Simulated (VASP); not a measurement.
# Bi2S3 (P-6m2) in VASP: a series of runs

Bi2S3 is run at these levels: PBE; tasks: relaxation of cell and atoms, single point.

All numbers are computed with VASP 6.6.1; they aren't measurements. Logs are shortened: lines on timing, memory, paths and dates and some standing lists are left out, and cuts for length are marked.

**1. The cell of the first run**

It takes space group P-6m2 (No. 187, hexagonal). Conventional cell: a = 4.385 Å, b = 4.385 Å, c = 8.088 Å, α = 90.00°, β = 90.00°, γ = 120.00°. Within 3.3 Å of Bi (site symmetry -6m2) lie 3 S at 2.53 Å. Bi (site symmetry -6m2) has 8 S at 2.98 to 4.04 Å within 4.1 Å. S (site symmetry -6m2) has 3 Bi at 2.53 Å within 3.3 Å. Within 3.9 Å of S (site symmetry 3m) lie 6 Bi at 2.98 to 3.54 Å and 4 S at 3.15 to 3.54 Å.

The cell was generated, and may not be a known phase.

**2. Relaxation of cell and atoms, PBE**

INCAR reads:

```
SYSTEM = Bi2S3
PREC = Accurate ; ENCUT = 500
EDIFF = 1E-7 ; ISMEAR = 0
SIGMA = 0.15 ; LREAL = .False.
LASPH = .True. ; NELM = 120
ALGO = Normal ; ISIF = 3
LWAVE = .False. ; LCHARG = .False.
GGA = PE ; IBRION = 2
NSW = 36 ; EDIFFG = -0.08
GGA_COMPAT = .False. ; NELMIN = 4
```

KPOINTS reads:

```
regular mesh
0
Gamma
  3 3 2
  0 0 0
```

POSCAR reads:

```
Bi2S3
1.0
    4.3845993600      0.0000000000      0.0000000000
   -2.1922996800      3.7971744300      0.0000000000
    0.0000000000      0.0000000000      8.0879415600
Bi S
2 3
Direct
    0.0000000000      0.0000000000      0.5000000000
    0.6666666700      0.3333333300      0.0000000000
    0.6666666700      0.3333333300      0.5000000000
    0.3333333300      0.6666666700      0.8050882000
    0.3333333300      0.6666666700      0.1949118000
```

Potentials or basis: VASP PAW PBE potentials, release 64 (Bi_d, S).

The run is started by

```sh
$ cat potpaw_PBE.64/Bi_d/POTCAR potpaw_PBE.64/S/POTCAR > POTCAR
$ mpirun -np 1 vasp_std > vasp.out
```

OUTCAR:

```text
SYSTEM = Bi2S3
   PREC = Accurate
   ENCUT = 500
   EDIFF = 1E-7
   ISMEAR = 0
   LREAL = .False.
   LASPH = .True.
   NELM = 120
   ISIF = 3
   GGA = PE
   IBRION = 2
   NSW = 36
   EDIFFG = -0.08
   NELMIN = 4

 ion  position               nearest neighbor table
   1  0.000  0.000  0.500-   3 2.53   3 2.53   3 2.53
   2  0.667  0.333  0.000-   4 2.98   5 2.98   4 2.98   5 2.98   4 2.98   5 2.98
   3  0.667  0.333  0.500-   1 2.53   1 2.53   1 2.53
   4  0.333  0.667  0.805-   2 2.98   2 2.98   2 2.98
   5  0.333  0.667  0.195-   2 2.98   2 2.98   2 2.98

  LATTYP: Found a hexagonal cell.
 ALAT       =     4.3845993600
 C/A-ratio  =     1.8446249921

  Lattice vectors:

 A1 = (   4.3845993600,   0.0000000000,   0.0000000000)
 A2 = (  -2.1922996800,   3.7971744300,   0.0000000000)
 A3 = (   0.0000000000,   0.0000000000,   8.0879415600)

Analysis of symmetry for initial positions (statically):
=====================================================================
 Subroutine PRICEL returns:
 Original cell was already a primitive cell.

 Routine SETGRP: Setting up the symmetry group for a
 hexagonal supercell.

 Subroutine GETGRP returns: Found 12 space group operations
 (whereof 12 operations were pure point group operations)
 out of a pool of 24 trial point group operations.

The static configuration has the point symmetry D_3h.

Analysis of symmetry for dynamics (positions and initial velocities):
=====================================================================
 Subroutine PRICEL returns:
 Original cell was already a primitive cell.

 Routine SETGRP: Setting up the symmetry group for a
 hexagonal supercell.

 Subroutine GETGRP returns: Found 12 space group operations
 (whereof 12 operations were pure point group operations)
 out of a pool of 24 trial point group operations.

The dynamic configuration has the point symmetry D_3h.

 Subroutine INISYM returns: Found 12 space group operations
 (whereof 12 operations are pure point group operations),
 and found     1 'primitive' translations

----------------------------------------------------------------------------------------

                                     Primitive cell

  volume of cell :     134.6569

  direct lattice vectors                    reciprocal lattice vectors
     4.384599360  0.000000000  0.000000000     0.228071009  0.131676858  0.000000000
[... 61 lines left out ...]
   NGX,Y,Z   is equivalent  to a cutoff of  12.13, 12.13, 12.33 a.u.
   NGXF,Y,Z  is equivalent  to a cutoff of  24.27, 24.27, 24.67 a.u.
 SYSTEM =  Bi2S3
   PREC   = accura    normal or accurate (medium, high low for compatibility)
   ISTART =      0    job   : 0-new  1-cont  2-samecut
   ICHARG =      2    charge: 1-file 2-atom 10-const
   ISPIN  =      1    spin polarized calculation?
   LNONCOLLINEAR =      F non collinear calculations
   LSORBIT =      F    spin-orbit coupling
   LASPH  =      T    aspherical Exc in radial PAW
   ENCUT  =  500.0 eV  36.75 Ry    6.06 a.u.   7.99  7.99 14.75*2*pi/ulx,y,z
   NELM   =    120;   NELMIN=  4; NELMDL= -5     # of ELM steps
   EDIFF  = 0.1E-06   stopping-criterion for ELM
   LREAL  =      F    real-space projection
   EDIFFG = -.8E-01   stopping-criterion for IOM
   NSW    =     36    number of steps for IOM
   IBRION =      2    ionic relax: 0-MD 1-quasi-New 2-CG
   NFREE  =      1    steps in history (QN), initial steepest desc. (CG)
   ISIF   =      3    stress and relaxation
   ISYM   =      2    0-nonsym 1-usesym 2-fastsym
   POTIM  = 0.5000    time-step for ionic-motion
   TEBEG  =    0.0;   TEEND  =   0.0 temperature during run
   PSTRESS=    0.0 pullay stress
   NELECT =      48.0000    total number of electrons
   NUPDOWN=      -1.0000    fix difference up-down
   EMIN   =  10.00;   EMAX   =-10.00  energy-range for DOS
   EFERMI =   0.00;   METHOD = LEGACY
   ISMEAR =     0;   SIGMA  =   0.15  broadening in eV -4-tet -1-fermi 0-gaus
   EFERMI_NEDOS =   21; number of points for ismear=-14 and -15
   IALGO  =     38    algorithm
   IMIX   =      4    mixing-type and parameters
     AMIX     =   0.40;   BMIX     =  1.00
     AMIX_MAG =   1.60;   BMIX_MAG =  1.00
  volume/ion in A,a.u.               =      26.93       181.74
  Fermi-wavevector in a.u.,A,eV,Ry     =   1.160769  2.193535 18.332277  1.347384
  Thomas-Fermi vector in A             =   2.297348
   LORBIT       =      0    0 simple, 1 ext, 2 COOP (PROOUT), +10 PAW based schemes
   GGA     = PE    functional components
   LHFCALC =     F    Hartree Fock is set to
   AEXX    =    0.0000 exact exchange contribution
   IVDW    =     0    specifies the selected vdW correction
   LEPSILON=     F    determine dielectric tensor
   LRPA    =     F    only Hartree local field effects (RPA)
 conjugate gradient relaxation of ions
 non-spin polarized calculation
 Gauss-broadening in eV      SIGMA  =   0.15
  energy-cutoff  :      500.00
  volume of cell :      134.66
 maximum number of plane-waves:      3426
 NGX is ok and might be reduce to    32
   NGX = 15   NGY = 15   NGZ = 29

--------------------------------------- Ionic step        1  -------------------------------------------

 number of electron      48.0000012 magnetization

 Free energy of the ion-electron system (eV)
  ---------------------------------------------------
  ext. energy  EPLUGINS =         0.00000000
  ---------------------------------------------------
  free energy    TOTEN  =       -19.64585874 eV

  energy without entropy =      -19.60721492  energy(sigma->0) =      -19.62653683

------------------------ aborting loop because EDIFF is reached ----------------------------------------

  FORCE on cell =-STRESS in cart. coord.  units (eV):
  Direction    XX          YY          ZZ          XY          YZ          ZX
  --------------------------------------------------------------------------------------
  -------------------------------------------------------------------------------------
  Total        1.3020084      1.3020084     -0.1834371      0.0000000     -0.0000000      0.0000000
  in kB       15.4915867     15.4915867     -2.1825752      0.0000000     -0.0000000      0.0000000
  external PRESSURE =       9.6001994 kB  Pullay stress =       0.0000000 kB
[... 104 lines left out ...]
--------------------------------------- Ionic step        4  -------------------------------------------

 number of electron      48.0000017 magnetization

 Free energy of the ion-electron system (eV)
  ---------------------------------------------------
  ext. energy  EPLUGINS =         0.00000000
  ---------------------------------------------------
  free energy    TOTEN  =       -19.66110612 eV

  energy without entropy =      -19.62168654  energy(sigma->0) =      -19.64139633

 E-fermi :   4.8346     XC(G=0):  -9.3527

 val. band max:        4.7744376598   @ k =   0.3333   0.3333   0.5000
 cond. band min:       5.6462266484   @ k =   0.3333   0.0000   0.0000
 fundamental gap:      0.8717889886
 Fermi energy:         4.8346444128

 k-point     1 :       0.0000    0.0000    0.0000
  band No.  band energies     occupation
      1     -18.3635      2.00000
      2     -18.3294      2.00000
      3     -18.3294      2.00000
      4     -18.3276      2.00000
      5     -18.3126      2.00000
      6     -18.3126      2.00000
[... 207 lines left out ...]
  FREE ENERGIE OF THE ION-ELECTRON SYSTEM (eV)
  ---------------------------------------------------
  free  energy   TOTEN  =       -19.6611061215 eV

  energy  without entropy=      -19.6216865443  energy(sigma->0) =      -19.64139633

 reached required accuracy - stopping structural energy minimisation
```

Wall time 2.2 min (1 thread of Intel Xeon 8481C, shared host); peak memory 0.24 GiB.

What came out:

```yaml
Free_energy: -19.6611 eV
Relaxed_volume: 27.33 Å³/atom
Relaxed_cell: a = 4.431 Å, b = 4.431 Å, c = 8.034 Å, α = 90.00°, β = 90.00°, γ = 120.00°
Space_group_after_relaxing_to_0.1_Å: P-6m2 (No. 187)
Energy_gained_by_relaxing: 3.0 meV/atom
Ionic_steps: 4
Pressure_after_relaxing: -0.2 GPa
Largest_force_after_relaxing: 0.006 eV/Å
Band_gap_on_the_k_mesh: 0.06 eV
```

Forces in eV/Å, atoms in the order of the input:
```
Bi   0.000  0.000  0.000
Bi   0.000  0.000  0.000
S    0.000  0.000  0.000
S    0.000  0.000  0.006
S    0.000  0.000 -0.006
```

The path:
```
step  energy change (eV)  largest force (eV/Å)  pressure (GPa)  volume (Å³)
   1              0.0000                0.0186            0.96       134.66
   2             -0.0119                0.0578           -0.56       137.82
   3             -0.0128                0.0429           -0.24       137.13
   4             -0.0152                0.0063           -0.15       136.63
```

Final structure:
```
Bi S
1.0
     4.43142    0.00000    0.00000
    -2.21571    3.83772    0.00000
     0.00000    0.00000    8.03396
Bi S
2 3
Direct
  0.00000 0.00000 0.50000
  0.66667 0.33333 0.00000
  0.66667 0.33333 0.50000
  0.33333 0.66667 0.80524
  0.33333 0.66667 0.19476
```

Caveat: the k points lie up to 0.55 Å⁻¹ apart in the final cell; the smearing spreads over this small gap; spin-orbit coupling is left out, which moves the levels of the heavy elements. A k mesh can miss the band edges.

**3. Single point, PBE**

This run uses another cell than the first one, of 45.67 Å³/atom.

INCAR reads:

```
SYSTEM = Bi2S3
PREC = Accurate
ENCUT = 500
EDIFF = 1E-6
ISMEAR = 0
SIGMA = 0.15
LREAL = .FALSE.
LASPH = .TRUE.
NELM = 120
ALGO = Normal
ISIF = 2
LWAVE = .FALSE.
LCHARG = .FALSE.
GGA = PE
NBANDS = 32
GGA_COMPAT = .FALSE.
```

KPOINTS reads:

```
Automatic mesh
0
G
  3 3 2
  0 0 0
```

POSCAR reads:

```
Bi2S3
1.0
    5.1861033996      0.0000000000      0.0000000000
   -2.5930516998      4.4912972907      0.0000000000
    0.0000000000      0.0000000000      9.8041330142
Bi S
2 3
Direct
    0.0000000000      0.0000000000      0.0000000000
    0.3333333333      0.6666666667      0.0000000000
    0.0000000000      0.0000000000      0.7131654089
    0.0000000000      0.0000000000      0.2868345911
    0.0000000000      0.0000000000      0.5000000000
```

Potentials or basis: VASP PAW PBE potentials, release 64 (Bi_d, S).

The run is started by

```sh
$ cat potpaw_PBE.64/Bi_d/POTCAR potpaw_PBE.64/S/POTCAR > POTCAR
$ mpirun -np 1 vasp_std > vasp.out
```

Run time: 62 s. Hardware: 1 thread of Intel Xeon 8481C, shared host; peak memory 0.33 GiB.

Results (log left out):

```yaml
Free_energy: -16.9561 eV
Pressure: 0.6 GPa
Largest_force: 0.096 eV/Å
Band_gap_on_the_k_mesh: zero (bands 24 and 25 overlap by 0.05 eV)
```

Forces in eV/Å, atoms in the order of the input:
```
Bi   0.000  0.000  0.000
Bi   0.000  0.000  0.000
S    0.000  0.000 -0.096
S    0.000  0.000  0.096
S    0.000  0.000  0.000
```

Stress tensor (GPa, compression positive):
```
0.73 0.00 0.00
0.00 0.73 0.00
0.00 0.00 0.32
```

Levels at points of the mesh, in eV from the Fermi level:
```tsv
k point	band 21	band 22	band 23	band 24	band 25	band 26	band 27	band 28
(0.00, 0.00, 0.00)	-1.74	-1.74	-1.09	-0.10	0.20	0.20	1.69	1.69
(0.00, 0.00, 0.50)	-2.82	-1.38	-1.38	0.08	0.08	0.13	1.57	1.57
```

Caveat: the k points lie up to 0.47 Å⁻¹ apart; spin-orbit coupling is left out, which moves the levels of the heavy elements.

The gap in the log of VASP goes by the Fermi energy; the results here count the filled bands.